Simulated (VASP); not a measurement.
# Ga15CuHN16 (a cell with a defect): single point with PBE

System: Ga15CuHN16 (a cell with a defect).

```
Ga N Cu H
1.0
     6.43724    0.00000    0.00000
    -3.21862    5.57482    0.00000
     0.00000    0.00000   10.48707
Ga N Cu H
15 16 1 1
Direct
  0.34889 0.17383 0.24324
  0.16085 0.34332 0.50271
  0.33571 0.16693 0.74911
  0.16775 0.33677 0.99963
  0.33836 0.66914 0.24917
  0.15660 0.81409 0.50389
  0.33721 0.66736 0.75009
  0.16747 0.83613 0.99916
  0.83950 0.17024 0.25239
  0.83196 0.16689 0.74911
  0.66917 0.33712 0.99607
  0.83795 0.66965 0.25021
  0.67027 0.84089 0.49782
  0.83020 0.66250 0.74947
  0.66853 0.83771 0.00039
  0.27093 0.13350 0.42531
  0.17389 0.33792 0.18638
  0.33261 0.16869 0.93965
  0.16771 0.33393 0.69016
  0.33612 0.66939 0.43764
  0.17315 0.83602 0.18593
  0.33553 0.66999 0.93797
  0.16649 0.83182 0.69160
  0.83522 0.16676 0.43565
  0.67723 0.33867 0.18457
  0.83647 0.16869 0.93916
  0.66484 0.33111 0.70210
  0.83494 0.68359 0.43191
  0.67002 0.83667 0.18681
  0.83548 0.67237 0.93971
  0.66859 0.83444 0.68845
  0.71543 0.36923 0.51516
  0.09043 0.04098 0.39512
```

```yaml
Program: VASP 6.6.1
Task: single point
Functional: PBE
Potentials_or_basis: VASP PAW PBE potentials, release 64 (Ga_d, N, Cu, H)
Cutoff: 520 eV
k_mesh: 1 × 1 × 1, shifted
Occupations: gaussian, width 0.01 eV
Spin: no spin polarisation
```

```
Largest force : 0.044 eV/Å
```

Forces in eV/Å, atoms in the order of the input:
```
Ga   0.010  0.004 -0.006
Ga   0.002  0.004  0.002
Ga   0.014  0.007 -0.009
Ga  -0.005 -0.003  0.000
Ga  -0.003  0.001  0.006
Ga   0.005 -0.008  0.002
Ga   0.003  0.000 -0.002
Ga  -0.002 -0.002  0.004
Ga   0.000 -0.003  0.018
Ga  -0.012  0.004 -0.002
Ga   0.003  0.001 -0.005
Ga  -0.001 -0.003  0.022
Ga   0.013  0.000 -0.014
Ga   0.002 -0.009 -0.006
Ga   0.000  0.003  0.005
N    0.026  0.033  0.011
N    0.003  0.000 -0.003
N   -0.003 -0.002  0.003
N   -0.002 -0.002  0.001
N   -0.006  0.000  0.008
N    0.000 -0.001 -0.009
N    0.002 -0.001 -0.003
N   -0.004  0.001  0.000
N    0.025 -0.013 -0.017
N   -0.004 -0.001  0.000
N    0.004  0.000  0.003
N   -0.004 -0.009  0.031
N   -0.001  0.014 -0.014
N   -0.001 -0.002 -0.009
N    0.000  0.003  0.001
N   -0.004  0.002  0.004
Cu  -0.031  0.003 -0.011
H   -0.030 -0.022 -0.012
```

Levels at points of the mesh, in eV from the Fermi level:
```csv
k point,band 141,band 142,band 143,band 144,band 145,band 146,band 147,band 148
"(0.25, 0.25, 0.25)",-1.06,-0.95,-0.19,-0.06,2.11,2.85,3.03,3.10
```

Run time: 6.4 min on 1 thread of Intel Xeon 8259CL (shared host), peak memory 0.46 GiB.

Caveat: the cell carries a net charge on a neutralising background, which shifts energy and pressure; the cell is charged against a uniform background, so pressure and absolute levels hang on convention.
